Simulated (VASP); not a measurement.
Wanted: the native input for a VASP 6.6.1 run.

```yaml
Task: relaxation of the atoms
Functional: PBE
Potentials_or_basis: VASP PAW PBE potentials, release 64 (N, B)
Cutoff: 800 eV
k_mesh: 10 × 10 × 1
Occupations: gaussian, width 0.03 eV
Spin: no spin polarisation
Tolerance_level: tight
Dipole_correction: yes
Purpose: geometry
Further_INCAR_settings: ALGO = Normal; EDIFF = 1e-07; NELMDL = -8; IBRION = 2; EDIFFG = -0.002; NSW = 120; ISIF = 0
```

The structure of BN lies in POSCAR:

```
BN
1.0
    2.5017062525      0.0000000000      0.0000000000
    1.2492946936     -2.1674401819      0.0000000000
    0.0000000000      0.0000000000    -16.0000000000
N B
1 1
Direct
   -0.0048640000      1.0100610000      0.4983120000
    0.6969120000      0.6473450000      0.5042020000
```

This cell differs from its parent crystal: atoms moved at random.

The input as run:

INCAR

```
SYSTEM = BN
  GGA = PE
  LDIPOL = .TRUE.
  IDIPOL = 3
  DIPOL = 0.5 0.5 0.501
  ISMEAR = 0
  SIGMA = 0.03
  LWAVE = .FALSE.
  LCHARG = .FALSE.
  ISIF = 0
  NSW = 120
  PREC = Accurate
  LASPH = .TRUE.
  LREAL = .FALSE.
  ALGO = Normal
  EDIFF = 1E-7
  NELM = 120
  GGA_COMPAT = .FALSE.
  IBRION = 2
  EDIFFG = -0.002
  NELMIN = 4
  ENCUT = 800
  EFERMI = MIDGAP
  NELMDL = -8
```

KPOINTS

```
Automatic mesh
0
Gamma
  10 10 1
  0 0 0
```

Potentials or basis: VASP PAW PBE potentials, release 64 (N, B).

Launch:

```console
$ cat potpaw_PBE.64/N/POTCAR potpaw_PBE.64/B/POTCAR > POTCAR
$ mpirun -np 1 vasp_std > vasp.out
```

Results of the run:

```json
{"Energy gained by relaxing": "97.8 meV/atom", "Ionic steps": "12", "Band gap on the k mesh": "4.86 eV (least direct gap 5.03 eV)"}
```

Caveat: the cell differs from its parent crystal (atoms moved at random).

Run time: 3.8 min on 1 thread of Intel(R) Xeon(R) 6975P-C (Granite Rapids), on a shared host, peak memory 0.32 GiB.
